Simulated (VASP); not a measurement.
Wanted: the native input for a VASP 6.6.1 run.

- Task: single point
- Functional: PBEsol
- Potentials or basis: VASP PAW PBE potentials, release 64 (In_d, Se)
- Cutoff: 520 eV
- k mesh: 8 × 8 × 8
- Occupations: fermi-dirac, width 0.05 eV
- Spin: no spin polarisation
- Dipole correction: no
- Further INCAR settings: ALGO = Normal; EDIFF = 1e-06; NBANDS = 27

The structure of InSe lies in POSCAR:

```
InSe
1.0
    2.0046907087      1.1574087203      8.4279877096
   -2.0046907087      1.1574087203      8.4279877096
    0.0000000000     -2.3148174406      8.4279877096
In Se
2 2
Direct
    0.8894208123      0.8894208123      0.8894208123
   -0.0007606265     -0.0007606265     -0.0007606265
    0.1722638460      0.1722638460      0.1722638460
    0.3830759683      0.3830759683      0.3830759683
```

One way to write it, as run:

INCAR

```
SYSTEM = InSe
PREC = Accurate
ENCUT = 520
EDIFF = 1E-6
ISMEAR = -1
SIGMA = 0.05
LREAL = .FALSE.
LASPH = .TRUE.
NELM = 100
ALGO = Normal
ISIF = 2
LWAVE = .FALSE.
LCHARG = .FALSE.
GGA = PS
NBANDS = 27
```

KPOINTS

```
Automatic mesh
0
G
  8 8 8
  0 0 0
```

Potentials or basis: VASP PAW PBE potentials, release 64 (In_d, Se).

Run with:

```sh
$ cat potpaw_PBE.64/In_d/POTCAR potpaw_PBE.64/Se/POTCAR > POTCAR
$ mpirun -np 1 vasp_std > vasp.out
```

Results of the run:

| Property | Result |
| --- | --- |
| Pressure | 0.1 GPa |
| Largest force | 0.019 eV/Å |
| Band gap on the k mesh | 0.35 eV |

Caveat: the PAW data sets were made with another functional, which shifts forces and pressure a little; spin-orbit coupling is left out, which moves the levels of the heavy elements.

Run time: 18 min on 1 thread of Intel(R) Xeon(R) Platinum 8259CL CPU @ 2.50GHz (Skylake/Cascade Lake), on a shared host, peak memory 0.74 GiB.
